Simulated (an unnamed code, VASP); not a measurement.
Two plane-wave programs on SnS

```
Sn S
1.0
    11.20000    0.00000    0.00000
     0.00000    3.98700    0.00000
     0.00000    0.00000    4.33400
Sn S
4 4
Direct
  0.11940 0.25000 0.11980
  0.38060 0.75000 0.61980
  0.61940 0.25000 0.38020
  0.88060 0.75000 0.88020
  0.85080 0.25000 0.47930
  0.64920 0.75000 0.97930
  0.35080 0.25000 0.02070
  0.14920 0.75000 0.52070
```

Alike in both runs: task relaxation of the atoms; functional PBE; k mesh 3 × 7 × 7; occupations fermi-dirac, width 0.02 eV; no spin polarisation.

|  | VASP | unnamed code |
| --- | --- | --- |
| version | VASP 6.6.1 | unnamed code |
| potentials or method | VASP PAW PBE potentials, release 64 (Sn_d, S) | plane-wave PAW, scalar-relativistic |
| plane-wave cutoff (eV) | 450 | 420 |
| valence electrons in the cell | 80 | 80 |

```csv
,VASP,unnamed code,unnamed code less VASP
"gap on the k mesh at the Fermi level, each at its own relaxed structure (eV)",0.81,0.82,+0.005
```

The unnamed code's warnings: stress scf threshold loose.

Cost of the runs:

|  | VASP | unnamed code |
| --- | --- | --- |
| wall time | not given | 32 s |
| run on | 4 cores (one MPI rank each) | 1 thread |
| processor | Intel Xeon 6975P-C (Granite Rapids) | Intel Xeon 6975P-C (Granite Rapids) |
| launch command | `mpirun -np 4 vasp_std > vasp.out` | `dft run input.yaml --threads 1 --pin off --max-ram 3072MiB --backend cpu --events-out ev --progress --plain --runs-dir out` |

Each run was timed once on a host shared with other jobs, which can slow it. The unnamed code's time covers its whole relaxation, of 4 steps. The unnamed code was a development build.
